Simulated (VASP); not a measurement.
# ZnS (P4_12_12) in VASP: further runs, part 2 of 2

VASP 6.6.1. The steps go on from the part before.

**3. Single point, PBE**

This run uses another cell than the first one, of 19.85 Å³/atom.

The input, INCAR:

```
ALGO = Normal
EDIFF = 1E-6
ENCUT = 520
GGA = PE
ISIF = 2
ISMEAR = 0
LASPH = True
LCHARG = True
LELF = True
LREAL = False
LVHAR = True
LWAVE = False
NBANDS = 46
NELM = 60
PREC = Accurate
SIGMA = 0.1
```

The input, KPOINTS:

```
k-points
0
Gamma
  4 4 6
```

The input, POSCAR:

```
ZnS
1.0
    6.6023884581      0.0000000000      0.0000000000
    0.0000000000      6.6023884581      0.0000000000
    0.0000000000      0.0000000000      3.6429474745
Zn S
4 4
Direct
    0.6689904554      0.6689904554      0.5000000000
    0.1689904554      0.8310095446      0.2500000000
    0.3310095446      0.3310095446      0.0000000000
    0.8310095446      0.1689904554      0.7500000000
    0.8309427211      0.8309427211      0.0000000000
    0.3309427211      0.6690572789      0.7500000000
    0.1690572789      0.1690572789      0.5000000000
    0.6690572789      0.3309427211      0.2500000000
```

Potentials or basis: VASP PAW PBE potentials, release 64 (Zn, S).

Launch:

```
cat potpaw_PBE.64/Zn/POTCAR potpaw_PBE.64/S/POTCAR > POTCAR
mpirun -np 1 vasp_std > vasp.out
```

Run time: 3.3 min. Hardware: 1 thread of Intel Xeon Platinum 8259CL at 2.50GHz (Skylake/Cascade Lake), shared host; peak memory 0.32 GiB.

Results (log left out):

```yaml
Free_energy: -25.7718 eV
Pressure: 0.3 GPa
Largest_force: 0.005 eV/Å
Band_gap_on_the_k_mesh: 1.58 eV (least direct gap 1.76 eV)
```

Forces in eV/Å, atoms in the order of the input:
```
Zn  -0.003 -0.003  0.000
Zn  -0.003  0.003  0.000
Zn   0.003  0.003  0.000
Zn   0.003 -0.003  0.000
S    0.003  0.003  0.000
S    0.003 -0.003  0.000
S   -0.003 -0.003  0.000
S   -0.003  0.003  0.000
```

Stress tensor (GPa, compression positive):
```
0.26 0.00 0.00
0.00 0.26 0.00
0.00 0.00 0.41
```

Levels at points of the mesh, in eV from the valence-band top:
```
           k point  band 32  band 33  band 34  band 35  band 36  band 37  band 38  band 39  band 40  band 41
(0.00, 0.00, 0.00)    -0.67    -0.51    -0.29    -0.29    -0.17     1.58     3.76     3.76     5.01     5.25
(0.50, 0.00, 0.00)    -1.05    -0.83    -0.83    -0.44    -0.44     3.24     3.24     4.04     4.04     5.75
(0.50, 0.50, 0.00)    -1.45    -0.62    -0.62    -0.55    -0.55     3.48     3.48     3.90     3.90     4.55
(0.00, 0.00, 0.50)    -2.08    -1.77    -1.77    -1.00    -1.00     2.88     2.88     3.22     3.22     6.05
(0.50, 0.00, 0.50)    -2.70    -1.13    -1.13    -0.65    -0.65     2.83     2.83     4.04     4.04     4.09
(0.50, 0.50, 0.50)    -2.13    -1.14    -1.14    -1.14    -1.14     3.07     3.07     3.07     3.07     5.04
```

A k mesh can miss the band edges.

**4. Single point, PBE**

This run uses another cell than the first one, of 19.89 Å³/atom.

The input, INCAR:

```
PREC = Accurate
ENCUT = 520
EDIFF = 1E-6
ISMEAR = 0
SIGMA = 0.02
LREAL = F
LASPH = T
NELM = 60
ALGO = Normal
ISIF = 2
LWAVE = F
LCHARG = T
GGA = PE
LELF = T
LVHAR = T
NBANDS = 46
```

The input, KPOINTS:

```
Automatic mesh
0
Gamma
  4 4 8
```

The input, POSCAR:

```
ZnS
1.0
    6.6071414524      0.0000000000      0.0000000000
    0.0000000000      6.6071414524      0.0000000000
    0.0000000000      0.0000000000      3.6455828108
Zn S
4 4
Direct
    0.6690372181      0.6690372181      0.5000000000
    0.1690372181      0.8309627819      0.2500000000
    0.3309627819      0.3309627819      0.0000000000
    0.8309627819      0.1690372181      0.7500000000
    0.8310009307      0.8310009307      0.0000000000
    0.3310009307      0.6689990693      0.7500000000
    0.1689990693      0.1689990693      0.5000000000
    0.6689990693      0.3310009307      0.2500000000
```

Launch:

```
cat potpaw_PBE.64/Zn/POTCAR potpaw_PBE.64/S/POTCAR > POTCAR
mpirun -np 1 vasp_std > vasp.out
```

Run time: 3.6 min. Hardware: 1 thread of Intel Xeon Platinum 8259CL at 2.50GHz (Skylake/Cascade Lake), shared host; peak memory 0.34 GiB.

The run converged. Its results:

```yaml
Free_energy: -25.7761 eV
Pressure: 0.2 GPa
Band_gap_on_the_k_mesh: 1.59 eV (least direct gap 1.74 eV)
```

Forces in eV/Å, atoms in the order of the input:
```
Zn  -0.002 -0.002  0.000
Zn  -0.002  0.002  0.000
Zn   0.002  0.002  0.000
Zn   0.002 -0.002  0.000
S    0.002  0.002  0.000
S    0.002 -0.002  0.000
S   -0.002 -0.002  0.000
S   -0.002  0.002  0.000
```

Levels at points of the mesh, in eV from the valence-band top:
```
           k point  band 32  band 33  band 34  band 35  band 36  band 37  band 38  band 39  band 40  band 41
(0.00, 0.00, 0.00)    -0.64    -0.49    -0.27    -0.27    -0.15     1.59     3.77     3.77     5.03     5.27
(0.50, 0.00, 0.00)    -1.03    -0.80    -0.80    -0.41    -0.41     3.25     3.25     4.06     4.06     5.77
(0.50, 0.50, 0.00)    -1.43    -0.60    -0.60    -0.53    -0.53     3.49     3.49     3.92     3.92     4.56
(0.00, 0.00, 0.50)    -2.06    -1.74    -1.74    -0.97    -0.97     2.90     2.90     3.23     3.23     6.07
(0.50, 0.00, 0.50)    -2.67    -1.10    -1.10    -0.63    -0.63     2.85     2.85     4.07     4.07     4.11
(0.50, 0.50, 0.50)    -2.10    -1.11    -1.11    -1.11    -1.11     3.09     3.09     3.09     3.09     5.06
```

**5. Relaxation of cell and atoms, PBE**

The input, INCAR:

```
SYSTEM = ZnS
ALGO = Normal
EDIFF = 1E-7
EDIFFG = -0.04
ENCUT = 600
GGA = PE
IBRION = 2
ISIF = 3
ISMEAR = 0
LASPH = .True.
LCHARG = .False.
LREAL = .False.
LWAVE = .False.
NELM = 100
NSW = 90
PREC = Accurate
SIGMA = 0.1
```

The input, KPOINTS:

```
k-points
0
Gamma
  4 4 6
  0 0 0
```

The input, POSCAR:

```
ZnS
1.0
    6.1172113000      0.0000000000      0.0000000000
    0.0000000000      6.1172113000      0.0000000000
    0.0000000000      0.0000000000      3.3394637000
Zn S
4 4
Direct
    0.6692432600      0.6692432600      0.5000000000
    0.1692432600      0.8307567400      0.2500000000
    0.3307567400      0.3307567400      0.0000000000
    0.8307567400      0.1692432600      0.7500000000
    0.8307567400      0.8307567400      0.0000000000
    0.3307567400      0.6692432600      0.7500000000
    0.1692432600      0.1692432600      0.5000000000
    0.6692432600      0.3307567400      0.2500000000
```

Launch:

```
cat potpaw_PBE.64/Zn/POTCAR potpaw_PBE.64/S/POTCAR > POTCAR
mpirun -np 1 vasp_std > vasp.out
```

Wall time 13 min (1 thread of Intel Xeon Platinum 8259CL at 2.50GHz (Skylake/Cascade Lake), shared host); peak memory 0.33 GiB.

It converged, with:

```
Free energy                           : -25.7648 eV
Relaxed volume                        : 19.91 Å³/atom
Relaxed cell                          : a = 6.605 Å, b = 6.605 Å, c = 3.650 Å, α = 90.00°, β = 90.00°, γ = 90.00°
Space group after relaxing (to 0.1 Å) : P4_12_12 (No. 92)
Energy gained by relaxing             : 318.4 meV/atom
Ionic steps                           : 7
Pressure after relaxing               : 0.1 GPa
Largest force after relaxing          : 0.014 eV/Å
Band gap on the k mesh                : 1.56 eV (least direct gap 1.73 eV)
```

Forces on the atoms (eV/Å):
```
Zn  -0.002 -0.002  0.000
Zn  -0.002  0.002  0.000
Zn   0.002  0.002  0.000
Zn   0.002 -0.002  0.000
S    0.010  0.010  0.000
S    0.010 -0.010  0.000
S   -0.010 -0.010  0.000
S   -0.010  0.010  0.000
```

Step by step:
| step | energy change (eV) | largest force (eV/Å) | pressure (GPa) | volume (Å³) |
| --- | --- | --- | --- | --- |
| 1 | 0.0000 | 0.2754 | 29.22 | 124.96 |
| 2 | -1.8635 | 0.0947 | -7.32 | 183.80 |
| 3 | -2.5378 | 0.1276 | 0.23 | 158.63 |
| 4 | -2.5376 | 0.1282 | -0.09 | 159.35 |
| 5 | -2.5460 | 0.0259 | -0.21 | 159.80 |
| 6 | -2.5466 | 0.0147 | -0.24 | 159.97 |
| 7 | -2.5471 | 0.0138 | 0.07 | 159.27 |

Final structure:
```
Zn S
1.0
     6.60533    0.00000    0.00000
     0.00000    6.60533    0.00000
     0.00000    0.00000    3.65044
Zn S
4 4
Direct
  0.66885 0.66885 0.50000
  0.16885 0.83115 0.25000
  0.33115 0.33115 0.00000
  0.83115 0.16885 0.75000
  0.83065 0.83065 0.00000
  0.33065 0.66935 0.75000
  0.16935 0.16935 0.50000
  0.66935 0.33065 0.25000
```

Levels at points of the mesh, in eV from the valence-band top:
```csv
k point,band 32,band 33,band 34,band 35,band 36,band 37,band 38,band 39,band 40,band 41
"(0.00, 0.00, 0.00)",-0.67,-0.52,-0.29,-0.29,-0.17,1.56,3.74,3.74,4.99,5.24
"(0.50, 0.00, 0.00)",-1.05,-0.83,-0.83,-0.44,-0.44,3.22,3.22,4.03,4.03,5.75
"(0.50, 0.50, 0.00)",-1.45,-0.62,-0.62,-0.56,-0.56,3.46,3.46,3.90,3.90,4.53
"(0.00, 0.00, 0.50)",-2.08,-1.76,-1.76,-1.00,-1.00,2.89,2.89,3.21,3.21,6.04
"(0.50, 0.00, 0.50)",-2.68,-1.12,-1.12,-0.65,-0.65,2.83,2.83,4.05,4.05,4.09
"(0.50, 0.50, 0.50)",-2.12,-1.13,-1.13,-1.13,-1.13,3.07,3.07,3.07,3.07,5.04
```

Caveat: the volume moved by over 15 % at a fixed basis, so the end points are rough.

**6. Overview**

```csv
task,cell,k mesh,cutoff (eV),smearing,gap on the mesh (eV),pressure (GPa),largest force (eV/Å)
single point,"a = 6.117, b = 6.117, c = 3.339 Å, 8 atoms, atomic positions A",4 × 4 × 6,520,gaussian 0.1 eV,2.20,29.2,0.27
single point,"a = 6.602, b = 6.602, c = 3.643 Å, 8 atoms, atomic positions B",4 × 4 × 6,520,gaussian 0.1 eV,1.58,0.3,-
single point,"a = 6.607, b = 6.607, c = 3.646 Å, 8 atoms, atomic positions C",4 × 4 × 8,520,gaussian 0.02 eV,1.59,0.2,-
relaxation of cell and atoms,"relaxed from a = 6.117, b = 6.117, c = 3.339 Å, 8 atoms, atomic positions A",4 × 4 × 6,600,gaussian 0.1 eV,1.56,0.1,0.01
```

Alike in all rows: level PBE; potentials or basis VASP PAW PBE potentials, release 64 (Zn, S); no spin polarisation.

Caveats: the stress differs along the axes, from 26 to 36 GPa (at least some runs); the volume moved by over 15 % at a fixed basis, so the end points are rough (at least some runs).

Total energies depend on the potentials used, so only differences within one code and one set of settings carry meaning.
